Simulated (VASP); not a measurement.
# CdSe (P6_3mc) in VASP: further runs

Runs on CdSe. Level: PBEsol. Tasks: single point.

All numbers are computed with VASP 6.6.1; they aren't measurements. Logs are shortened: lines on timing, memory, paths and dates and some standing lists are left out, and cuts for length are marked.

## Step 1: The cell of the first run

It takes space group P6_3mc (No. 186, hexagonal). Conventional cell: a = 4.302 Å, b = 4.302 Å, c = 7.021 Å, α = 90.00°, β = 90.00°, γ = 120.00°. Within 3.5 Å of Cd (site symmetry 3m) lie 4 Se at 2.63 to 2.64 Å. Within 3.5 Å of Se (site symmetry 3m) lie 4 Cd at 2.63 to 2.64 Å.

## Step 2: Single point, PBEsol

Contents of INCAR:

```
PREC = Accurate
ENCUT = 400
EDIFF = 1E-6
ISMEAR = -1
SIGMA = 0.05
LREAL = False
LASPH = True
NELM = 120
ALGO = Normal
ISIF = 2
LWAVE = False
LCHARG = False
GGA = PS
NBANDS = 26
GGA_COMPAT = False
```

Contents of KPOINTS:

```
regular mesh
0
Gamma
  6 6 4
```

Contents of POSCAR:

```
CdSe
1.0
    4.3022250000      0.0000000000      0.0000000000
   -2.1511120000      3.7258360000      0.0000000000
    0.0000000000      0.0000000000      7.0207680000
Cd Se
2 2
Direct
    0.3333330000      0.6666670000      0.0001280000
    0.6666670000      0.3333330000      0.5001280000
    0.3333330000      0.6666670000      0.3758720000
    0.6666670000      0.3333330000      0.8758720000
```

Potentials or basis: VASP PAW PBE potentials, release 64 (Cd, Se).

Launch:

```console
$ cat potpaw_PBE.64/Cd/POTCAR potpaw_PBE.64/Se/POTCAR > POTCAR
$ mpirun -np 1 vasp_std > vasp.out
```

OUTCAR:

```text
PREC = Accurate
   ENCUT = 400
   EDIFF = 1E-6
   ISMEAR = -1
   LREAL = False
   LASPH = True
   NELM = 120
   ISIF = 2
   GGA = PS

 ion  position               nearest neighbor table
   1  0.333  0.667  0.000-   4 2.63   4 2.63   4 2.63   3 2.64
   2  0.667  0.333  0.500-   3 2.63   3 2.63   3 2.63   4 2.64
   3  0.333  0.667  0.376-   2 2.63   2 2.63   2 2.63   1 2.64
   4  0.667  0.333  0.876-   1 2.63   1 2.63   1 2.63   2 2.64

  LATTYP: Found a hexagonal cell.
 ALAT       =     4.3022250000
 C/A-ratio  =     1.6318923348

  Lattice vectors:

 A1 = (   4.3022250000,   0.0000000000,   0.0000000000)
 A2 = (  -2.1511120000,   3.7258360000,   0.0000000000)
 A3 = (   0.0000000000,   0.0000000000,   7.0207680000)

Analysis of symmetry for initial positions (statically):
=====================================================================
 Subroutine PRICEL returns:
 Original cell was already a primitive cell.

 Routine SETGRP: Setting up the symmetry group for a
 hexagonal supercell.

 Subroutine GETGRP returns: Found 12 space group operations
 (whereof  6 operations were pure point group operations)
 out of a pool of 24 trial point group operations.

The static configuration has the point symmetry C_3v.
 The point group associated with its full space group is C_6v.

Analysis of symmetry for dynamics (positions and initial velocities):
=====================================================================
 Subroutine PRICEL returns:
 Original cell was already a primitive cell.

 Routine SETGRP: Setting up the symmetry group for a
 hexagonal supercell.

 Subroutine GETGRP returns: Found 12 space group operations
 (whereof  6 operations were pure point group operations)
 out of a pool of 24 trial point group operations.

The dynamic configuration has the point symmetry C_3v.
 The point group associated with its full space group is C_6v.

 Subroutine INISYM returns: Found 12 space group operations
 (whereof  6 operations are pure point group operations),
 and found     1 'primitive' translations

----------------------------------------------------------------------------------------

                                     Primitive cell

  volume of cell :     112.5386

  direct lattice vectors                    reciprocal lattice vectors
     4.302225000  0.000000000  0.000000000     0.232437866  0.134198039  0.000000000
    -2.151112000  3.725836000  0.000000000     0.000000000  0.268396140  0.000000000
     0.000000000  0.000000000  7.020768000     0.000000000  0.000000000  0.142434560

  length of vectors
     4.302225000  4.302224626  7.020768000     0.268396117  0.268396140  0.142434560

  position of ions in fractional coordinates (direct lattice)
     0.333333000  0.666667000  0.000128000
     0.666667000  0.333333000  0.500128000
     0.333333000  0.666667000  0.375872000
     0.666667000  0.333333000  0.875872000

  ion indices of the primitive-cell ions
   primitive index   ion index
                 1           1
                 2           2
                 3           3
                 4           4

----------------------------------------------------------------------------------------

 KPOINTS: regular mesh

Automatic generation of k-mesh.
 Grid dimensions read from file:
 generate k-points for:    6    6    4

 Generating k-lattice:

  Cartesian coordinates                     Fractional coordinates (reciprocal lattice)
     0.038739644  0.022366340  0.000000000     0.166666667 -0.000000000  0.000000000
     0.000000000  0.044732690  0.000000000     0.000000000  0.166666667  0.000000000
     0.000000000  0.000000000  0.035608640     0.000000000  0.000000000  0.250000000

  Length of vectors
     0.044732686  0.044732690  0.035608640

  Shift w.r.t. Gamma in fractional coordinates (k-lattice)
     0.000000000  0.000000000  0.000000000

 Subroutine IBZKPT returns following result:
 ===========================================

 Found     21 irreducible k-points:

 Following reciprocal coordinates:
            Coordinates               Weight
  0.000000  0.000000  0.000000      1.000000
  0.166667  0.000000  0.000000      6.000000
  0.333333 -0.000000  0.000000      6.000000
  0.500000 -0.000000  0.000000      3.000000
  0.166667  0.166667  0.000000      6.000000
  0.333333  0.166667  0.000000     12.000000
[... 13 lines left out ...]
  0.333333  0.166667  0.500000     12.000000
  0.333333  0.333333  0.500000      2.000000
   k-points           NKPTS =     21   k-points in BZ     NKDIM =     21   number of bands    NBANDS=     26
   number of dos      NEDOS =    301   number of ions     NIONS =      4
   total plane-waves  NPLWV =  37632
   dimension x,y,z NGX =    28 NGY =   28 NGZ =   48
   dimension x,y,z NGXF=    56 NGYF=   56 NGZF=   96
   ions per type =               2   2
   NGX,Y,Z   is equivalent  to a cutoff of  10.82, 10.82, 11.37 a.u.
   NGXF,Y,Z  is equivalent  to a cutoff of  21.64, 21.64, 22.73 a.u.
 SYSTEM =  unknown system
   PREC   = accura    normal or accurate (medium, high low for compatibility)
   ISTART =      0    job   : 0-new  1-cont  2-samecut
   ICHARG =      2    charge: 1-file 2-atom 10-const
   ISPIN  =      1    spin polarized calculation?
   LNONCOLLINEAR =      F non collinear calculations
   LSORBIT =      F    spin-orbit coupling
   LASPH  =      T    aspherical Exc in radial PAW
   ENCUT  =  400.0 eV  29.40 Ry    5.42 a.u.   7.02  7.02 11.45*2*pi/ulx,y,z
   NELM   =    120;   NELMIN=  2; NELMDL= -5     # of ELM steps
   EDIFF  = 0.1E-05   stopping-criterion for ELM
   LREAL  =      F    real-space projection
   EDIFFG = 0.1E-04   stopping-criterion for IOM
   NSW    =      0    number of steps for IOM
   IBRION =     -1    ionic relax: 0-MD 1-quasi-New 2-CG
   NFREE  =      0    steps in history (QN), initial steepest desc. (CG)
   ISIF   =      2    stress and relaxation
   ISYM   =      2    0-nonsym 1-usesym 2-fastsym
   POTIM  = 0.5000    time-step for ionic-motion
   TEBEG  =    0.0;   TEEND  =   0.0 temperature during run
   PSTRESS=    0.0 pullay stress
   NELECT =      36.0000    total number of electrons
   NUPDOWN=      -1.0000    fix difference up-down
   EMIN   =  10.00;   EMAX   =-10.00  energy-range for DOS
   EFERMI =   0.00;   METHOD = LEGACY
   ISMEAR =    -1;   SIGMA  =   0.05  broadening in eV -4-tet -1-fermi 0-gaus
   EFERMI_NEDOS =   21; number of points for ismear=-14 and -15
   IALGO  =     38    algorithm
   IMIX   =      4    mixing-type and parameters
     AMIX     =   0.40;   BMIX     =  1.00
     AMIX_MAG =   1.60;   BMIX_MAG =  1.00
  volume/ion in A,a.u.               =      28.13       189.86
  Fermi-wavevector in a.u.,A,eV,Ry     =   1.119632  2.115797 17.055924  1.253575
  Thomas-Fermi vector in A             =   2.256272
   LORBIT       =      0    0 simple, 1 ext, 2 COOP (PROOUT), +10 PAW based schemes
   GGA     = PS    functional components
   LHFCALC =     F    Hartree Fock is set to
   AEXX    =    0.0000 exact exchange contribution
   IVDW    =     0    specifies the selected vdW correction
   LEPSILON=     F    determine dielectric tensor
   LRPA    =     F    only Hartree local field effects (RPA)
 non-spin polarized calculation
  energy-cutoff  :      400.00
  volume of cell :      112.54
 maximum number of plane-waves:      2059
 NGX is ok and might be reduce to    28

 number of electron      35.9999994 magnetization

 Free energy of the ion-electron system (eV)
  ---------------------------------------------------
  ext. energy  EPLUGINS =         0.00000000
  ---------------------------------------------------
  free energy    TOTEN  =       -12.34337195 eV

  energy without entropy =      -12.34329920  energy(sigma->0) =      -12.34333557

 E-fermi :   1.1133     XC(G=0):  -9.0897

 val. band max:        0.8182077187   @ k =   0.0000   0.0000   0.0000
 cond. band min:       1.3555434038   @ k =   0.0000   0.0000   0.0000
 fundamental gap:      0.5373356851
 Fermi energy:         1.1132656486

 k-point     1 :       0.0000    0.0000    0.0000
  band No.  band energies     occupation
      1     -11.8128      2.00000
      2     -11.4273      2.00000
      3      -7.0883      2.00000
      4      -7.0815      2.00000
      5      -7.0814      2.00000
      6      -7.0127      2.00000
[... 18 lines left out ...]
     25       7.7659      0.00000
     26       8.3999      0.00000

 k-point     2 :       0.1667    0.0000    0.0000
  band No.  band energies     occupation
      1     -11.7286      2.00000
      2     -11.3897      2.00000
      3      -7.0627      2.00000
      4      -7.0526      2.00000
      5      -7.0188      2.00000
      6      -6.9742      2.00000
[... 18 lines left out ...]
     25       7.9563      0.00000
     26       8.3955      0.00000

 k-point     3 :       0.3333   -0.0000    0.0000
  band No.  band energies     occupation
      1     -11.5448      2.00000
      2     -11.3261      2.00000
      3      -7.0184      2.00000
      4      -7.0069      2.00000
      5      -6.9033      2.00000
      6      -6.8899      2.00000
[... 18 lines left out ...]
     25       8.5408      0.00000
     26       8.9618      0.00000

 k-point     4 :       0.5000   -0.0000    0.0000
  band No.  band energies     occupation
      1     -11.4342      2.00000
      2     -11.3113      2.00000
      3      -7.0037      2.00000
      4      -6.9919      2.00000
      5      -6.8514      2.00000
      6      -6.8355      2.00000
[... 18 lines left out ...]
     25       8.6439      0.00000
     26      10.3901      0.00000
[... 409 lines left out ...]
      1     -11.4617      2.00000
      2     -11.4617      2.00000
      3      -6.9829      2.00000
      4      -6.9829      2.00000
      5      -6.9614      2.00000
      6      -6.9614      2.00000
[... 18 lines left out ...]
     25       8.2404      0.00000
     26       8.2404      0.00000

 k-point    20 :       0.3333    0.1667    0.5000
  band No.  band energies     occupation
      1     -11.3665      2.00000
      2     -11.3665      2.00000
      3      -6.9578      2.00000
      4      -6.9578      2.00000
      5      -6.9250      2.00000
      6      -6.9250      2.00000
[... 18 lines left out ...]
     25       8.7058      0.00000
     26       8.7058      0.00000

 k-point    21 :       0.3333    0.3333    0.5000
  band No.  band energies     occupation
      1     -11.3355      2.00000
      2     -11.3355      2.00000
      3      -6.9349      2.00000
      4      -6.9349      2.00000
      5      -6.9243      2.00000
      6      -6.9243      2.00000
[... 18 lines left out ...]
     25       9.5676      0.00000
     26       9.5739      0.00000

------------------------ aborting loop because EDIFF is reached ----------------------------------------

  FORCE on cell =-STRESS in cart. coord.  units (eV):
  Direction    XX          YY          ZZ          XY          YZ          ZX
  --------------------------------------------------------------------------------------
  -------------------------------------------------------------------------------------
  Total       -0.0200931     -0.0200931     -0.0372680     -0.0000000      0.0000000      0.0000000
  in kB       -0.2860592     -0.2860591     -0.5305725     -0.0000000      0.0000000      0.0000000
  external PRESSURE =      -0.3675636 kB  Pullay stress =       0.0000000 kB

 VOLUME and BASIS-vectors are now :
 -----------------------------------------------------------------------------
  energy-cutoff  :      400.00
  volume of cell :      112.54
      direct lattice vectors                 reciprocal lattice vectors
     4.302225000  0.000000000  0.000000000     0.232437866  0.134198039  0.000000000
    -2.151112000  3.725836000  0.000000000     0.000000000  0.268396140  0.000000000
     0.000000000  0.000000000  7.020768000     0.000000000  0.000000000  0.142434560

 POSITION                                       TOTAL-FORCE (eV/Angst)
 -----------------------------------------------------------------------------------
     -0.00000      2.48389      0.00090        -0.000000     -0.000000      0.002673
      2.15111      1.24194      3.51128         0.000000      0.000000      0.002673
     -0.00000      2.48389      2.63891        -0.000000      0.000000     -0.002673
      2.15111      1.24194      6.14929         0.000000     -0.000000     -0.002673
 -----------------------------------------------------------------------------------
    total drift:                               -0.001289      0.000744     -0.000046

  FREE ENERGIE OF THE ION-ELECTRON SYSTEM (eV)
  ---------------------------------------------------
  free  energy   TOTEN  =       -12.3433719498 eV

  energy  without entropy=      -12.3432991961  energy(sigma->0) =      -12.34333557
```

Run time: 42 s. Hardware: 1 thread of Intel Xeon (Emerald Rapids), shared host; peak memory 0.2 GiB.

What came out:

- Free energy: -12.3434 eV
- Pressure: 0.0 GPa
- Band gap on the k mesh: 0.54 eV

Forces on the atoms (eV/Å):
```
Cd   0.000  0.000  0.003
Cd   0.000  0.000  0.003
Se   0.000  0.000 -0.003
Se   0.000  0.000 -0.003
```

Levels at points of the mesh, in eV from the valence-band top:
```csv
k point,band 15,band 16,band 17,band 18,band 19,band 20,band 21,band 22
"(0.00, 0.00, 0.00)",-0.78,-0.05,0.00,0.00,0.54,2.09,5.78,5.78
"(0.50, 0.00, 0.00)",-2.71,-1.89,-1.37,-0.77,3.12,3.22,4.66,6.06
"(0.00, 0.00, 0.50)",-0.41,-0.41,-0.41,-0.41,2.27,2.27,5.74,5.74
"(0.50, 0.00, 0.50)",-1.39,-1.39,-1.37,-1.37,2.82,2.82,4.75,4.75
```

Caveat: semilocal functionals underestimate gaps, and a narrow one can read as zero; the PAW data sets were made with another functional, which shifts forces and pressure a little.

(Part 1 of 2 ends here.)
